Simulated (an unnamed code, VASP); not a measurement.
Two plane-wave programs on RbNa2

```
Rb Na
1.0
     0.00000    4.62102    4.62102
     4.62102    0.00000    4.62102
     4.62102    4.62102    0.00000
Rb Na
1 2
Direct
  0.00000 0.00000 0.00000
  0.25000 0.25000 0.25000
  0.75000 0.75000 0.75000
```

Change from the starting cell: species swapped into the Na2Te type (Fm-3m, No. 225).

Alike in both runs: functional PBE; k mesh 10 × 10 × 10; occupations gaussian, width 0.1 eV; no spin polarisation.

The unnamed code relaxed the structure, and its values are those at the end. VASP's run is a single point on that final structure, the one shown.

|  | VASP | unnamed code |
| --- | --- | --- |
| version | VASP 6.6.1 | unnamed code |
| potentials or method | VASP PAW PBE potentials, release 64 (Rb_sv, Na_pv) | scalar-relativistic, plane waves, PAW |
| plane-wave cutoff (eV) | 520 | 420 |
| valence electrons in the cell | 23 | 27 |

|  | VASP | unnamed code | unnamed code less VASP |
| --- | --- | --- | --- |
| gap on the k mesh at the Fermi level (eV) | none | none | - |
| pressure (GPa) | 0.0 | 0.0 | +0.01 |

A gap of «none» marks a metal or a gap that the smearing closes. VASP's potentials hold 23 valence electrons a cell and the unnamed code's 27, so a difference there can come from the potentials and not from the codes.

Run times:

- unnamed code: 33 s of wall time on 1 thread of an Arm Neoverse N1, started by `dft run input.yaml --threads 1 --pin off --max-ram 2560MiB --backend cpu --events-out ev --progress --plain --runs-dir out`.

Each run was timed once on a shared host, so it is rough. The unnamed code's time covers its whole relaxation, of 2 steps. The unnamed code was a development build.
